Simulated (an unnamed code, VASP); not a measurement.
**Ba2TeSe: VASP beside the unnamed code**

```
CELL_PARAMETERS angstrom
2.37072 1.36874 7.76978
-2.37072 1.36874 7.76978
0.00000 -2.73747 7.76978
ATOMIC_POSITIONS crystal
Se 0.00000 0.00000 0.00000
Te 0.50000 0.50000 0.50000
Ba 0.25487 0.25487 0.25487
Ba 0.74513 0.74513 0.74513
```

Alike in both runs: task single point; functional r2SCAN; k mesh 6 × 6 × 6; no spin polarisation.

|  | VASP | unnamed code |
| --- | --- | --- |
| version | VASP 6.6.1 | unnamed code |
| potentials or method | VASP PAW PBE potentials, release 64 (Se, Te, Ba_sv) | plane waves, PAW |
| plane-wave cutoff (eV) | 520 | 500 |
| occupations | gaussian, width 0.01 eV | fixed |
| valence electrons in the cell | 32 | 52 |

|  | VASP | unnamed code | unnamed code less VASP |
| --- | --- | --- | --- |
| gap on the k mesh at the Fermi level (eV) | 1.85 | 1.94 | +0.085 |
| pressure (GPa) | 2.9 | 2.4 | -0.48 |
| rms of the force components (eV/Å) | 0.015 | 0.015 | -0.0002 |

VASP's potentials were made for PBE, not for r2SCAN. Atom by atom the forces differ by 0.000 eV/Å (rms over components). VASP's potentials hold 32 valence electrons a cell and the unnamed code's 52, so a difference there can come from the potentials and not from the codes.

Neither program's run includes spin-orbit coupling.

Cost of the runs:

- unnamed code: 11 s of wall time on 2 threads of an Arm Neoverse V1, started by `dft run input.yaml --threads 2 --pin off --max-ram 2764MiB --backend cpu --events-out ev --progress --plain --runs-dir out`.

Each run was timed once on a shared host, so it is rough. A time includes anything else that the run computed. The unnamed code was a development build.
